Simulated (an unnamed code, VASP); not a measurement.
## Two plane-wave programs on Cd3Sn

```
CELL_PARAMETERS angstrom
5.65512 0.00000 0.00000
0.00000 5.65512 0.00000
0.00000 0.00000 5.65512
ATOMIC_POSITIONS crystal
Sn 0.00000 0.00000 0.00000
Sn 0.50000 0.50000 0.50000
Cd 0.25000 0.00000 0.50000
Cd 0.50000 0.75000 0.00000
Cd 0.75000 0.00000 0.50000
Cd 0.50000 0.25000 0.00000
Cd 0.00000 0.50000 0.75000
Cd 0.00000 0.50000 0.25000
```

Alike in both runs: task single point; functional PBE; k mesh 6 × 6 × 6; occupations fermi-dirac, width 0.0106 eV; no spin polarisation.

|  | VASP | unnamed code |
| --- | --- | --- |
| version | VASP 6.6.1 | unnamed code |
| potentials or method | VASP PAW PBE potentials, release 64 (Sn_d, Cd) | PAW plane waves |
| plane-wave cutoff (eV) | 500 | 420 |
| valence electrons in the cell | 100 | 148 |

|  | VASP | unnamed code | unnamed code less VASP |
| --- | --- | --- | --- |
| pressure (GPa) | 6.1 | 5.9 | -0.25 |

VASP's potentials hold 100 valence electrons a cell and the unnamed code's 148, so a difference there can come from the potentials and not from the codes.
